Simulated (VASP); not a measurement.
# GaAs (P1) in VASP: single point with PBE

Aim: the single point of GaAs with PBE.

Everything below comes from runs of VASP 6.6.1. Logs are shortened: lines on timing, memory, paths and dates and some standing lists are left out, and cuts for length are marked.

### Step 1. The cell of the first run

The typed cell holds 16 atoms: a = 7.464 Å, b = 7.464 Å, c = 6.333 Å, α = 90.00°, β = 90.00°, γ = 120.00°.

### Step 2. Single point, PBE

The input, INCAR:

```
SYSTEM = GaAs
PREC = Accurate
ENCUT = 520
EDIFF = 1E-6
ISMEAR = -1
SIGMA = 0.052
LREAL = Auto
LASPH = .TRUE.
NELM = 100
ALGO = Normal
ISIF = 2
LWAVE = .FALSE.
LCHARG = .FALSE.
GGA = PE
NBANDS = 86
```

The input, KPOINTS:

```
Automatic mesh
0
G
  3 3 3
  0 0 0
```

The input, POSCAR:

```
GaAs
1.0
    7.4643360432      0.0000000000      0.0000000000
   -3.7321680216      6.4643046358      0.0000000000
    0.0000000000      0.0000000000      6.3327909773
Ga As
8 8
Direct
    0.0143553123      0.0158462520      0.0013630641
    0.0025231322      0.0097797062      0.4937031731
   -0.0040502796      0.4980730614     -0.0042175717
   -0.0160454887      0.4906207518      0.4793327319
    0.4867208063     -0.0050545266      0.0025901692
    0.5116571006      0.0018800166      0.4957289781
    0.5036424561      0.4977084437     -0.0115727805
    0.4890048972      0.5022889828      0.4958890971
    0.1663059621      0.3341726793      0.2522093348
    0.3261662768      0.1662571708      0.7523332157
    0.1518143608      0.8255478819      0.2585765117
    0.3296394988      0.6613432134      0.7546230433
    0.6817866369      0.3273688539      0.2464006795
    0.8468305626      0.1659375695      0.7580648117
    0.6797369092      0.8557845448      0.2618180524
    0.8449059190      0.6769911455      0.7593715026
```

Potentials or basis: VASP PAW PBE potentials, release 64 (Ga_d, As).

Run with:

```
$ cat potpaw_PBE.64/Ga_d/POTCAR potpaw_PBE.64/As/POTCAR > POTCAR
$ mpirun -np 1 vasp_std > vasp.out
```

OUTCAR:

```text
SYSTEM = GaAs
   PREC = Accurate
   ENCUT = 520
   EDIFF = 1E-6
   ISMEAR = -1
   LREAL = Auto
   LASPH = .TRUE.
   NELM = 100
   ISIF = 2
   GGA = PE

 ion  position               nearest neighbor table
   1  0.014  0.016  0.001-  10 2.56  14 2.57   9 2.60  16 2.67  11 2.68  15 2.72
   2  0.003  0.010  0.494-  15 2.55   9 2.60  14 2.62  11 2.62  10 2.66  16 2.73
   3  0.996  0.498  0.996-  13 2.58  16 2.61  14 2.63  12 2.64  11 2.69   9 2.70
   4  0.984  0.491  0.479-  13 2.45  11 2.58   9 2.62  14 2.75  16 2.76  12 2.83
   5  0.487  0.995  0.003-  13 2.65  10 2.67  12 2.67  11 2.70  15 2.71  14 2.80
   6  0.512  0.002  0.496-  15 2.52  13 2.63  14 2.73  12 2.75  11 2.77  10 2.79
[... 8 lines left out ...]
  15  0.680  0.856  0.262-   6 2.52   2 2.55   5 2.71   1 2.72   8 2.73   7 2.89
  16  0.845  0.677  0.759-   3 2.61   7 2.64   1 2.67   2 2.73   4 2.76   8 2.84

  LATTYP: Found a hexagonal cell.
 ALAT       =     7.4643360432
 C/A-ratio  =     0.8484064679

  Lattice vectors:

 A1 = (   7.4643360432,   0.0000000000,   0.0000000000)
 A2 = (  -3.7321680216,   6.4643046358,   0.0000000000)
 A3 = (   0.0000000000,   0.0000000000,   6.3327909773)

Analysis of symmetry for initial positions (statically):
=====================================================================
 Subroutine PRICEL returns:
 Original cell was already a primitive cell.

 Routine SETGRP: Setting up the symmetry group for a
 hexagonal supercell.

 Subroutine GETGRP returns: Found  1 space group operations
 (whereof  1 operations were pure point group operations)
 out of a pool of 24 trial point group operations.

The static configuration has the point symmetry C_1 .

Analysis of symmetry for dynamics (positions and initial velocities):
=====================================================================
 Subroutine PRICEL returns:
 Original cell was already a primitive cell.

 Routine SETGRP: Setting up the symmetry group for a
 hexagonal supercell.

 Subroutine GETGRP returns: Found  1 space group operations
 (whereof  1 operations were pure point group operations)
 out of a pool of 24 trial point group operations.

The dynamic configuration has the point symmetry C_1 .

 Subroutine INISYM returns: Found  1 space group operations
 (whereof  1 operations are pure point group operations),
 and found     1 'primitive' translations

----------------------------------------------------------------------------------------

                                     Primitive cell

  volume of cell :     305.5682

  direct lattice vectors                    reciprocal lattice vectors
     7.464336043  0.000000000  0.000000000     0.133970389  0.077347840  0.000000000
    -3.732168022  6.464304636  0.000000000     0.000000000  0.154695680  0.000000000
     0.000000000  0.000000000  6.332790977     0.000000000  0.000000000  0.157908259

  length of vectors
     7.464336043  7.464336043  6.332790977     0.154695680  0.154695680  0.157908259

  position of ions in fractional coordinates (direct lattice)
     0.014355312  0.015846252  0.001363064
     0.002523132  0.009779706  0.493703173
     0.995949720  0.498073061  0.995782428
     0.983954511  0.490620752  0.479332732
     0.486720806  0.994945473  0.002590169
     0.511657101  0.001880017  0.495728978
[... 8 lines left out ...]
     0.679736909  0.855784545  0.261818052
     0.844905919  0.676991145  0.759371503

  ion indices of the primitive-cell ions
   primitive index   ion index
                 1           1
                 2           2
                 3           3
                 4           4
                 5           5
                 6           6
[... 8 lines left out ...]
                15          15
                16          16

----------------------------------------------------------------------------------------

 KPOINTS: Automatic mesh

Automatic generation of k-mesh.
 Grid dimensions read from file:
 generate k-points for:    3    3    3

 Generating k-lattice:

  Cartesian coordinates                     Fractional coordinates (reciprocal lattice)
     0.044656796  0.025782613  0.000000000     0.333333333  0.000000000  0.000000000
     0.000000000  0.051565227  0.000000000     0.000000000  0.333333333  0.000000000
     0.000000000  0.000000000  0.052636086     0.000000000  0.000000000  0.333333333

  Length of vectors
     0.051565227  0.051565227  0.052636086

  Shift w.r.t. Gamma in fractional coordinates (k-lattice)
     0.000000000  0.000000000  0.000000000

 Subroutine IBZKPT returns following result:
 ===========================================

 Found     14 irreducible k-points:

 Following reciprocal coordinates:
            Coordinates               Weight
  0.000000  0.000000  0.000000      1.000000
  0.333333  0.000000  0.000000      2.000000
  0.000000  0.333333  0.000000      2.000000
 -0.333333  0.333333  0.000000      2.000000
  0.333333  0.333333  0.000000      2.000000
  0.000000  0.000000  0.333333      2.000000
  0.333333  0.000000  0.333333      2.000000
  0.000000  0.333333  0.333333      2.000000
 -0.333333  0.333333  0.333333      2.000000
 -0.333333  0.000000  0.333333      2.000000
  0.000000 -0.333333  0.333333      2.000000
  0.333333 -0.333333  0.333333      2.000000
  0.333333  0.333333  0.333333      2.000000
 -0.333333 -0.333333  0.333333      2.000000
   k-points           NKPTS =     14   k-points in BZ     NKDIM =     14   number of bands    NBANDS=     86
   number of dos      NEDOS =    301   number of ions     NIONS =     16
   total plane-waves  NPLWV = 150528
   dimension x,y,z NGX =    56 NGY =   56 NGZ =   48
   dimension x,y,z NGXF=   112 NGYF=  112 NGZF=   96
   ions per type =               8   8
   NGX,Y,Z   is equivalent  to a cutoff of  12.47, 12.47, 12.60 a.u.
   NGXF,Y,Z  is equivalent  to a cutoff of  24.94, 24.94, 25.20 a.u.
 SYSTEM =  GaAs
   PREC   = accura    normal or accurate (medium, high low for compatibility)
   ISTART =      0    job   : 0-new  1-cont  2-samecut
   ICHARG =      2    charge: 1-file 2-atom 10-const
   ISPIN  =      1    spin polarized calculation?
   LNONCOLLINEAR =      F non collinear calculations
   LSORBIT =      F    spin-orbit coupling
   LASPH  =      T    aspherical Exc in radial PAW
   ENCUT  =  520.0 eV  38.22 Ry    6.18 a.u.  13.88 13.88 11.77*2*pi/ulx,y,z
   NELM   =    100;   NELMIN=  2; NELMDL= -5     # of ELM steps
   EDIFF  = 0.1E-05   stopping-criterion for ELM
   LREAL  =      T    real-space projection
   EDIFFG = 0.1E-04   stopping-criterion for IOM
   NSW    =      0    number of steps for IOM
   IBRION =     -1    ionic relax: 0-MD 1-quasi-New 2-CG
   NFREE  =      0    steps in history (QN), initial steepest desc. (CG)
   ISIF   =      2    stress and relaxation
   ISYM   =      2    0-nonsym 1-usesym 2-fastsym
   POTIM  = 0.5000    time-step for ionic-motion
   TEBEG  =    0.0;   TEEND  =   0.0 temperature during run
   PSTRESS=    0.0 pullay stress
   NELECT =     144.0000    total number of electrons
   NUPDOWN=      -1.0000    fix difference up-down
   EMIN   =  10.00;   EMAX   =-10.00  energy-range for DOS
   EFERMI =   0.00;   METHOD = LEGACY
   ISMEAR =    -1;   SIGMA  =   0.05  broadening in eV -4-tet -1-fermi 0-gaus
   EFERMI_NEDOS =   21; number of points for ismear=-14 and -15
   IALGO  =     38    algorithm
   IMIX   =      4    mixing-type and parameters
     AMIX     =   0.40;   BMIX     =  1.00
     AMIX_MAG =   1.60;   BMIX_MAG =  1.00
  volume/ion in A,a.u.               =      19.10       128.88
  Fermi-wavevector in a.u.,A,eV,Ry     =   1.273971  2.407456 22.082291  1.623003
  Thomas-Fermi vector in A             =   2.406765
   LORBIT       =      0    0 simple, 1 ext, 2 COOP (PROOUT), +10 PAW based schemes
   GGA     = PE    functional components
   LHFCALC =     F    Hartree Fock is set to
   AEXX    =    0.0000 exact exchange contribution
   IVDW    =     0    specifies the selected vdW correction
   LEPSILON=     F    determine dielectric tensor
   LRPA    =     F    only Hartree local field effects (RPA)
 non-spin polarized calculation
  energy-cutoff  :      520.00
  volume of cell :      305.57
 maximum number of plane-waves:      8253
   NGX = 27   NGY = 27   NGZ = 23

 number of electron     144.0000012 magnetization

 Free energy of the ion-electron system (eV)
  ---------------------------------------------------
  ext. energy  EPLUGINS =         0.00000000
  ---------------------------------------------------
  free energy    TOTEN  =       -60.26044392 eV

  energy without entropy =      -60.22100163  energy(sigma->0) =      -60.24072278

 E-fermi :   5.4658     XC(G=0): -10.6968

 val. band max:        5.3955538982   @ k =   0.0000   0.0000   0.0000
 cond. band min:       5.5735540488   @ k =   0.0000   0.0000   0.3333
 fundamental gap:      0.1780001505
 Fermi energy:         5.4658050285

 k-point     1 :       0.0000    0.0000    0.0000
  band No.  band energies     occupation
      1      -9.4933      2.00000
      2      -9.4907      2.00000
      3      -9.4794      2.00000
      4      -9.3636      2.00000
      5      -9.3540      2.00000
      6      -9.3410      2.00000
[... 76 lines left out ...]
     83       8.2031      0.00000
     84       8.5942      0.00000

 k-point     2 :       0.3333    0.0000    0.0000
  band No.  band energies     occupation
      1      -9.4748      2.00000
      2      -9.4641      2.00000
      3      -9.4441      2.00000
      4      -9.3718      2.00000
      5      -9.3618      2.00000
      6      -9.3525      2.00000
[... 1033 lines left out ...]
     83       9.6654      0.00000
     84       9.7646      0.00000

 k-point    14 :      -0.3333   -0.3333    0.3333
  band No.  band energies     occupation
      1      -9.4231      2.00000
      2      -9.4119      2.00000
      3      -9.4033      2.00000
      4      -9.3703      2.00000
      5      -9.3638      2.00000
      6      -9.3398      2.00000
[... 76 lines left out ...]
     83       9.6787      0.00000
     84       9.7301      0.00000
 [bands above 84 left out]

------------------------ aborting loop because EDIFF is reached ----------------------------------------

  FORCE on cell =-STRESS in cart. coord.  units (eV):
  Direction    XX          YY          ZZ          XY          YZ          ZX
  --------------------------------------------------------------------------------------
  -------------------------------------------------------------------------------------
  Total        6.1682069      5.5869685     12.0384836      0.4740302      0.5370064      0.2237464
  in kB       32.3415899     29.2939986     63.1210501      2.4854697      2.8156711      1.1731634
  external PRESSURE =      41.5855462 kB  Pullay stress =       0.0000000 kB

 VOLUME and BASIS-vectors are now :
 -----------------------------------------------------------------------------
  energy-cutoff  :      520.00
  volume of cell :      305.57
      direct lattice vectors                 reciprocal lattice vectors
     7.464336043  0.000000000  0.000000000     0.133970389  0.077347840  0.000000000
    -3.732168022  6.464304636  0.000000000     0.000000000  0.154695680  0.000000000
     0.000000000  0.000000000  6.332790977     0.000000000  0.000000000  0.157908259

 POSITION                                       TOTAL-FORCE (eV/Angst)
 -----------------------------------------------------------------------------------
      0.04801      0.10244      0.00863        -0.106936     -0.406262      0.146240
     -0.01767      0.06322      3.12652         0.178125     -0.133221      0.273000
      5.57521      3.21970      6.30608         0.201371      0.120672     -0.257989
      5.51349      3.17152      3.03551         0.436015      0.265854      0.959162
     -0.08026      6.43163      0.01640         0.142375     -0.120456     -0.178380
      3.81216      0.01215      3.13935        -0.510842     -0.028976      0.468678
[... 8 lines left out ...]
      1.87985      5.53205      1.65804         0.009812     -0.797765     -0.471174
      3.78002      4.37628      4.80894        -0.319624     -0.212539     -0.248061
 -----------------------------------------------------------------------------------
    total drift:                               -0.022830     -0.013861     -0.008181

  FREE ENERGIE OF THE ION-ELECTRON SYSTEM (eV)
  ---------------------------------------------------
  free  energy   TOTEN  =       -60.2604439198 eV

  energy  without entropy=      -60.2210016307  energy(sigma->0) =      -60.24072278
```

It took 11 min on 1 thread of Intel Xeon Platinum 8488C (Sapphire Rapids), shared host; peak memory 0.49 GiB.

Results:

```yaml
Free_energy: -60.2604 eV
Pressure: 4.2 GPa
Largest_force: 1.243 eV/Å
Band_gap_on_the_k_mesh: zero (band 72 reaches 5.88 eV, above the bottom of band 73 at 4.95 eV)
```

Forces in eV/Å, atoms in the order of the input:
```
Ga  -0.107 -0.406  0.146
Ga   0.178 -0.133  0.273
Ga   0.201  0.121 -0.258
Ga   0.436  0.266  0.959
Ga   0.142 -0.120 -0.178
Ga  -0.511 -0.029  0.469
Ga   0.062  0.238  0.292
Ga   0.459  0.135 -0.117
As   0.310  0.362 -0.159
As   0.645  0.059 -0.304
As   0.402  0.359 -0.073
As  -0.108  0.219 -0.002
As  -1.216 -0.174 -0.192
As  -0.584  0.114 -0.136
As   0.010 -0.798 -0.471
As  -0.320 -0.213 -0.248
```

Stress tensor (GPa, compression positive):
```
3.23 0.25 0.12
0.25 2.93 0.28
0.12 0.28 6.31
```

Levels at points of the mesh, in eV from the Fermi level:
| k point | band 70 | band 71 | band 72 | band 73 | band 74 | band 75 |
| --- | --- | --- | --- | --- | --- | --- |
| (0.00, 0.00, 0.00) | 0.25 | 0.28 | 0.42 | 0.45 | 1.17 | 1.29 |

Caveat: forces of over 1 eV/Å act on the atoms, so gaps and moduli don't describe the material at rest.
